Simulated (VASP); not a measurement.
Crystal: AlC.

```
Al C
1.0
     0.00000    2.29893    2.29893
     2.29893    0.00000    2.29893
     2.29893    2.29893    0.00000
Al C
1 1
Direct
  0.00000 0.00000 0.00000
  0.50000 0.50000 0.50000
```

```yaml
Program: VASP 6.6.1
Task: relaxation of cell and atoms
Functional: PBE
Potentials_or_basis: VASP PAW PBE potentials, release 64 (Al, C)
Cutoff: 600 eV
k_mesh: 7 × 7 × 7
Occupations: gaussian, width 0.2 eV
Spin: no spin polarisation
```

At the start: pressure -26.6 GPa; volume 12.15 Å³/atom.

Q: Where does the relaxation end?

A: Over 3 steps the energy falls by 244.2 meV/atom and the volume is 9.72 Å³/atom (-20.0 %); space group Fm-3m (No. 225, to 0.1 Å) before and after.

The path:
| step | energy change (eV) | largest force (eV/Å) | pressure (GPa) | volume (Å³) |
| --- | --- | --- | --- | --- |
| 1 | 0.0000 | 0.0000 | -26.56 | 24.30 |
| 2 | -0.4040 | 0.0000 | 18.64 | 17.88 |
| 3 | -0.4884 | 0.0000 | -0.03 | 19.44 |

Final structure:
```
Al C
1.0
     0.00000    2.13412    2.13412
     2.13412    0.00000    2.13412
     2.13412    2.13412    0.00000
Al C
1 1
Direct
  0.00000 0.00000 0.00000
  0.50000 0.50000 0.50000
```

Caveat: the volume moved by over 15 % at a fixed basis, so the end points are rough; an odd number of electrons without spin polarisation forces a metal; a magnetic or distorted state may lie lower.

The PBE cell relaxation behind this (2 atoms in its input) needed 16 s of wall time on one MPI rank of Intel Xeon (Emerald Rapids). The command was `mpirun -np 1 vasp_std > vasp.out`. The host was shared with other jobs, which can slow a run.
